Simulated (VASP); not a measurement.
Set up this calculation in VASP 6.6.1, as the native input.

- Task: single point
- Functional: PBEsol
- Potentials or basis: VASP PAW PBE potentials, release 64 (Mg, S)
- Cutoff: 600 eV
- k mesh: 6 × 6 × 6
- Occupations: gaussian, width 0.02 eV
- Spin: no spin polarisation
- Dipole correction: no
- Further INCAR settings: ALGO = Normal; EDIFF = 1e-06; NBANDS = 11

The structure of MgS lies in POSCAR:

```
MgS
1.0
    0.0000000000      2.7974445239      2.8545647257
    2.7974445239      0.0000000000      2.8545647257
    2.7974445239      2.7974445239      0.0000000000
Mg S
1 1
Direct
    0.0000000000      0.0000000000      0.0000000000
    0.2500000000      0.2500000000      0.2500000000
```

This cell differs from its parent crystal: strained cell.

These files were run (other wordings do the same):

INCAR

```
ALGO = Normal
EDIFF = 1E-6
ENCUT = 600
GGA = PS
GGA_COMPAT = False
ISIF = 2
ISMEAR = 0
LASPH = True
LCHARG = True
LELF = True
LREAL = False
LVHAR = True
LWAVE = False
NBANDS = 11
NELM = 120
PREC = Accurate
SIGMA = 0.02
```

KPOINTS

```
k-points
0
Gamma
  6 6 6
```

Potentials or basis: VASP PAW PBE potentials, release 64 (Mg, S).

Command:

```sh
$ cat potpaw_PBE.64/Mg/POTCAR potpaw_PBE.64/S/POTCAR > POTCAR
$ mpirun -np 1 vasp_std > vasp.out
```

Results of the run:

```json
{
 "Pressure": "0.5 GPa",
 "Band gap on the k mesh": "3.35 eV"
}
```

Caveat: the cell differs from its parent crystal (strained cell); the PAW data sets were made with another functional, which shifts forces and pressure a little.

Wall time 15 s on 1 thread of Intel(R) Xeon(R) Processor (Emerald Rapids), on a shared host, peak memory 0.18 GiB.
